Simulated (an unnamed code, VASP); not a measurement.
## One calculation of Mg2Cl, two programs

```
CELL_PARAMETERS angstrom
-1.71013 1.71013 6.09141
1.71013 -1.71013 6.09141
1.71013 1.71013 -6.09141
ATOMIC_POSITIONS crystal
Mg 0.36500 0.36500 0.00000
Mg 0.63500 0.63500 0.00000
Cl 0.00000 0.00000 0.00000
```

Alike in both runs: task relaxation of cell and atoms; functional PBE; k mesh 8 × 8 × 8; occupations gaussian, width 0.1 eV; no spin polarisation.

```csv
,VASP,unnamed code
version,VASP 6.6.1,unnamed code
potentials or method,"VASP PAW PBE potentials, release 64 (Mg, Cl)","scalar-relativistic, plane waves, PAW"
plane-wave cutoff (eV),600,420
valence electrons in the cell,11,27
```

|  | VASP | unnamed code | unnamed code less VASP |
| --- | --- | --- | --- |
| gap on the k mesh at the Fermi level, each at its own relaxed structure (eV) | none | none | - |
| relaxed volume (Å³/atom) | 22.21 | 22.15 | -0.064 |
| relaxed length of the cell vector where the two differ most in proportion (Å) | 6.353 | 6.352 | -0.0009 |

A gap of «none» marks a metal or a gap that the smearing closes. VASP's potentials hold 11 valence electrons a cell and the unnamed code's 27, so a difference there can come from the potentials and not from the codes.

Time and hardware:

|  | VASP | unnamed code |
| --- | --- | --- |
| wall time | not given | 23 s |
| run on | 1 core | 1 thread |
| processor | Intel Xeon 6975P-C (Granite Rapids) | Arm Neoverse V1 |
| launch command | `mpirun -np 1 vasp_std > vasp.out` | `dft run input.yaml --threads 1 --pin off --max-ram 2560MiB --backend cpu --events-out ev --progress --plain --runs-dir out` |

Each time is that of a single run on a shared host, so it is rough. The unnamed code's time covers its whole relaxation, of 5 steps. The unnamed code was a development build. These times show the scale of the cost.
